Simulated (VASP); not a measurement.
# PbSe2 (R-3m) in VASP: single point with LDA

Aim: the single point of PbSe2 with LDA.

Everything below comes from runs of VASP 6.6.1. Logs are shortened: lines on timing, memory, paths and dates and some standing lists are left out, and cuts for length are marked.

## (1) The cell of the first run

Symmetry: R-3m, No. 166, trigonal system. The conventional cell has a = 4.030 Å, b = 4.030 Å, c = 17.141 Å, α = 90.00°, β = 90.00°, γ = 120.00°. Within 3.8 Å of Pb (site symmetry -3m) lie 6 Se at 2.86 Å. Within 3.8 Å of Se (site symmetry 3m) lie 3 Pb at 2.86 Å and 3 Se at 3.33 Å.

## (2) Single point, LDA

Input file INCAR:

```
SYSTEM = PbSe2
PREC = Accurate ; ENCUT = 500
EDIFF = 1E-6 ; ISMEAR = -1
SIGMA = 0.02 ; LREAL = .FALSE.
LASPH = .TRUE. ; NELM = 120
ALGO = Normal ; ISIF = 2
LWAVE = .FALSE. ; LCHARG = .FALSE.
NBANDS = 20 ; GGA_COMPAT = .FALSE.
```

Input file KPOINTS:

```
regular mesh
0
G
  6 6 6
  0 0 0
```

Input file POSCAR:

```
PbSe2
1.0
    2.0150468107      1.1633878186      5.7137171184
   -2.0150468107      1.1633878186      5.7137171184
    0.0000000000     -2.3267756372      5.7137171184
Pb Se
1 2
Direct
    0.0000000000      0.0000000000      0.0000000000
    0.2362761246      0.2362761246      0.2362761246
    0.7637238754      0.7637238754      0.7637238754
```

Potentials or basis: VASP PAW LDA potentials, release 64 (Pb_d, Se).

The run is started by

```sh
$ cat potpaw_LDA.64/Pb_d/POTCAR potpaw_LDA.64/Se/POTCAR > POTCAR
$ mpirun -np 1 vasp_std > vasp.out
```

OUTCAR:

```text
SYSTEM = PbSe2
   PREC = Accurate
   ENCUT = 500
   EDIFF = 1E-6
   ISMEAR = -1
   LREAL = .FALSE.
   LASPH = .TRUE.
   NELM = 120
   ISIF = 2

 ion  position               nearest neighbor table
   1  0.000  0.000  0.000-   3 2.86   3 2.86   2 2.86   2 2.86   3 2.86   2 2.86
   2  0.236  0.236  0.236-   1 2.86   1 2.86   1 2.86
   3  0.764  0.764  0.764-   1 2.86   1 2.86   1 2.86

  LATTYP: Found a trigonal (rhomboedric) cell.
 ALAT       =     6.1693150491
 COS(alpha) =     0.7866334295

  Lattice vectors:

 A1 = (   2.0150468107,   1.1633878186,   5.7137171184)
 A2 = (  -2.0150468107,   1.1633878186,   5.7137171184)
 A3 = (   0.0000000000,  -2.3267756372,   5.7137171184)

Analysis of symmetry for initial positions (statically):
=====================================================================
 Subroutine PRICEL returns:
 Original cell was already a primitive cell.

 Routine SETGRP: Setting up the symmetry group for a
 trigonal (rhombohedral) supercell.

 Subroutine GETGRP returns: Found 12 space group operations
 (whereof 12 operations were pure point group operations)
 out of a pool of 12 trial point group operations.

The static configuration has the point symmetry D_3d.

Analysis of symmetry for dynamics (positions and initial velocities):
=====================================================================
 Subroutine PRICEL returns:
 Original cell was already a primitive cell.

 Routine SETGRP: Setting up the symmetry group for a
 trigonal (rhombohedral) supercell.

 Subroutine GETGRP returns: Found 12 space group operations
 (whereof 12 operations were pure point group operations)
 out of a pool of 12 trial point group operations.

The dynamic configuration has the point symmetry D_3d.

 Subroutine INISYM returns: Found 12 space group operations
 (whereof 12 operations are pure point group operations),
 and found     1 'primitive' translations

----------------------------------------------------------------------------------------

                                     Primitive cell

  volume of cell :      80.3673

  direct lattice vectors                    reciprocal lattice vectors
     2.015046811  1.163387819  5.713717118     0.248133193  0.143259766  0.058339138
    -2.015046811  1.163387819  5.713717118    -0.248133193  0.143259766  0.058339138
     0.000000000 -2.326775637  5.713717118     0.000000000 -0.286519532  0.058339138

[... 82 lines left out ...]
   LASPH  =      T    aspherical Exc in radial PAW
   ENCUT  =  500.0 eV  36.75 Ry    6.06 a.u.  11.25 11.25 11.25*2*pi/ulx,y,z
   NELM   =    120;   NELMIN=  2; NELMDL= -5     # of ELM steps
   EDIFF  = 0.1E-05   stopping-criterion for ELM
   LREAL  =      F    real-space projection
   EDIFFG = 0.1E-04   stopping-criterion for IOM
   NSW    =      0    number of steps for IOM
   IBRION =     -1    ionic relax: 0-MD 1-quasi-New 2-CG
   NFREE  =      0    steps in history (QN), initial steepest desc. (CG)
   ISIF   =      2    stress and relaxation
   ISYM   =      2    0-nonsym 1-usesym 2-fastsym
   POTIM  = 0.5000    time-step for ionic-motion
   TEBEG  =    0.0;   TEEND  =   0.0 temperature during run
   PSTRESS=    0.0 pullay stress
   NELECT =      26.0000    total number of electrons
   NUPDOWN=      -1.0000    fix difference up-down
   EMIN   =  10.00;   EMAX   =-10.00  energy-range for DOS
   EFERMI =   0.00;   METHOD = LEGACY
   ISMEAR =    -1;   SIGMA  =   0.02  broadening in eV -4-tet -1-fermi 0-gaus
   EFERMI_NEDOS =   21; number of points for ismear=-14 and -15
   IALGO  =     38    algorithm
   IMIX   =      4    mixing-type and parameters
     AMIX     =   0.40;   BMIX     =  1.00
     AMIX_MAG =   1.60;   BMIX_MAG =  1.00
  volume/ion in A,a.u.               =      26.79       180.78
  Fermi-wavevector in a.u.,A,eV,Ry     =   1.123844  2.123757 17.184506  1.263026
  Thomas-Fermi vector in A             =   2.260513
   LORBIT       =      0    0 simple, 1 ext, 2 COOP (PROOUT), +10 PAW based schemes
   GGA     = CA    functional components
   LHFCALC =     F    Hartree Fock is set to
   AEXX    =    0.0000 exact exchange contribution
   IVDW    =     0    specifies the selected vdW correction
   LEPSILON=     F    determine dielectric tensor
   LRPA    =     F    only Hartree local field effects (RPA)
 non-spin polarized calculation
  energy-cutoff  :      500.00
  volume of cell :       80.37
 maximum number of plane-waves:      2061
 NGX is ok and might be reduce to    48

 number of electron      26.0000002 magnetization

 Free energy of the ion-electron system (eV)
  ---------------------------------------------------
  ext. energy  EPLUGINS =         0.00000000
  ---------------------------------------------------
  free energy    TOTEN  =       -12.70278008 eV

  energy without entropy =      -12.69848178  energy(sigma->0) =      -12.70063093

 E-fermi :   4.0802     XC(G=0):  -9.8755

 val. band max:        4.0736814471   @ k =  -0.1667   0.3333   0.1667
 cond. band min:       4.0863669840   @ k =   0.3333   0.3333   0.0000
 fundamental gap:      0.0126855369
 Fermi energy:         4.0802067953

 k-point     1 :       0.0000    0.0000    0.0000
  band No.  band energies     occupation
      1     -12.4321      2.00000
      2     -12.4321      2.00000
      3     -12.3825      2.00000
      4     -12.3498      2.00000
      5     -12.3498      2.00000
      6      -9.7491      2.00000
[... 541 lines left out ...]
     19      12.6510      0.00000
     20      14.1920      0.00000

 [... further k-points ...]

------------------------ aborting loop because EDIFF is reached ----------------------------------------

  FORCE on cell =-STRESS in cart. coord.  units (eV):
  Direction    XX          YY          ZZ          XY          YZ          ZX
  --------------------------------------------------------------------------------------
  -------------------------------------------------------------------------------------
  Total       -0.8731897     -0.8731897     -1.2038449     -0.0000000      0.0000000      0.0000000
  in kB      -17.4076255    -17.4076255    -23.9994611     -0.0000000      0.0000000      0.0000000
  external PRESSURE =     -19.6049040 kB  Pullay stress =       0.0000000 kB

 VOLUME and BASIS-vectors are now :
 -----------------------------------------------------------------------------
  energy-cutoff  :      500.00
  volume of cell :       80.37
      direct lattice vectors                 reciprocal lattice vectors
     2.015046811  1.163387819  5.713717118     0.248133193  0.143259766  0.058339138
    -2.015046811  1.163387819  5.713717118    -0.248133193  0.143259766  0.058339138
     0.000000000 -2.326775637  5.713717118     0.000000000 -0.286519532  0.058339138

 POSITION                                       TOTAL-FORCE (eV/Angst)
 -----------------------------------------------------------------------------------
      0.00000      0.00000      0.00000         0.000000      0.000000      0.000000
      0.00000      0.00000      4.05004        -0.000000      0.000000     -0.204040
      0.00000      0.00000     13.09111        -0.000000     -0.000000      0.204040
 -----------------------------------------------------------------------------------
    total drift:                                0.000000      0.000000     -0.000000

  FREE ENERGIE OF THE ION-ELECTRON SYSTEM (eV)
  ---------------------------------------------------
  free  energy   TOTEN  =       -12.7027800799 eV

  energy  without entropy=      -12.6984817758  energy(sigma->0) =      -12.70063093
```

OSZICAR:

```text
N       E                     dE             d eps       ncg     rms          rms(c)
DAV:   1     0.215863439441E+03    0.21586E+03   -0.11634E+04  1280   0.123E+03
DAV:   2     0.680316086503E+01   -0.20906E+03   -0.20223E+03  1348   0.320E+02
DAV:   3    -0.122793322648E+02   -0.19082E+02   -0.18706E+02  1736   0.103E+02
DAV:   4    -0.128737644921E+02   -0.59443E+00   -0.59343E+00  1468   0.190E+01
DAV:   5    -0.128927758901E+02   -0.19011E-01   -0.19010E-01  1732   0.376E+00    0.376E+00
DAV:   6    -0.127185894843E+02    0.17419E+00   -0.38050E-01  1872   0.690E+00    0.236E+00
DAV:   7    -0.127049570357E+02    0.13632E-01   -0.81211E-02  1596   0.188E+00    0.846E-01
DAV:   8    -0.127028670903E+02    0.20899E-02   -0.81061E-03  1720   0.966E-01    0.157E-01
DAV:   9    -0.127027826222E+02    0.84468E-04   -0.96525E-04  1512   0.263E-01    0.532E-02
DAV:  10    -0.127027789394E+02    0.36828E-05   -0.85997E-05  1628   0.642E-02    0.202E-02
DAV:  11    -0.127027802504E+02   -0.13110E-05   -0.10599E-05  1408   0.210E-02    0.852E-03
DAV:  12    -0.127027800799E+02    0.17048E-06   -0.12783E-06   896   0.978E-03
   1 F= -.12702780E+02 E0= -.12700631E+02  d E =-.429830E-02
```

Run time: 98 s. Hardware: 1 thread of Intel Xeon (Emerald Rapids), shared host; peak memory 0.27 GiB.

Results:

```yaml
Free_energy: -12.7028 eV
Pressure: -2.0 GPa
Largest_force: 0.204 eV/Å
Band_gap_on_the_k_mesh: zero (bands 13 and 14 overlap by 0.62 eV)
```

Forces in eV/Å, atoms in the order of the input:
```
Pb   0.000  0.000  0.000
Se   0.000  0.000 -0.204
Se   0.000  0.000  0.204
```

Levels at points of the mesh, in eV from the Fermi level:
```csv
k point,band 9,band 10,band 11,band 12,band 13,band 14,band 15,band 16,band 17,band 18
"(0.00, 0.00, 0.00)",-0.83,-0.83,-0.76,-0.64,-0.64,-0.31,2.83,3.91,3.91,7.61
"(0.50, 0.00, 0.00)",-4.10,-2.91,-2.15,-1.99,-1.35,0.71,3.34,5.71,5.71,7.05
"(0.50, 0.50, 0.00)",-4.71,-2.70,-1.62,-1.29,-0.07,0.18,2.91,4.33,5.10,5.70
"(0.50, 0.50, 0.50)",-2.44,-1.28,-1.28,-0.19,-0.19,1.84,2.59,4.24,4.24,6.34
```

Caveat: semilocal functionals underestimate gaps, and a narrow one can read as zero; spin-orbit coupling is left out, which moves the levels of the heavy elements.
